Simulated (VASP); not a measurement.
A run of VASP 6.6.1 is set up as follows.

File INCAR:

```
SYSTEM = Se
PREC = Accurate
ENCUT = 500
EDIFF = 1E-6
ISMEAR = -1
SIGMA = 0.05
LREAL = .False.
LASPH = .True.
NELM = 120
ALGO = Normal
ISIF = 2
LWAVE = .False.
LCHARG = .False.
GGA = PS
NBANDS = 16
GGA_COMPAT = .False.
```

File KPOINTS:

```
Automatic mesh
0
Gamma
  7 7 6
  0 0 0
```

Contents of POSCAR:

```
Se
1.0
    4.3231822021      0.0000000000      0.0000000000
   -2.1615911011      3.7439856122      0.0000000000
    0.0000000000      0.0000000000      5.0526720000
Se
3
Direct
    0.7746000000      0.7746000000      0.0000000000
    0.0000000000      0.2254000000      0.6666666667
    0.2254000000      0.0000000000      0.3333333333
```

Potentials or basis: VASP PAW PBE potentials, release 64 (Se).

The run is started by

```console
$ cat potpaw_PBE.64/Se/POTCAR > POTCAR
$ mpirun -np 1 vasp_std > vasp.out
```

Task: What does it give for the largest force?

Result: 0.290 eV/Å.

Task: What does it give for the pressure?

Result: -0.3 GPa.

Task: Estimate the band gap on the k mesh.

Result: 1.01 eV (least direct gap 1.26 eV).

Forces on the atoms (eV/Å):
```
Se  -0.145 -0.251  0.000
Se  -0.145  0.251  0.000
Se   0.290  0.000  0.000
```

Caveat: the PAW data sets were made with another functional, which shifts forces and pressure a little. A k mesh can miss the band edges.

Time and hardware: the PBEsol single point behind this (3 atoms in its input) took 24 s on one MPI rank of Intel Xeon Platinum 8375C (Ice Lake). The host was shared with other jobs, which can slow a run.
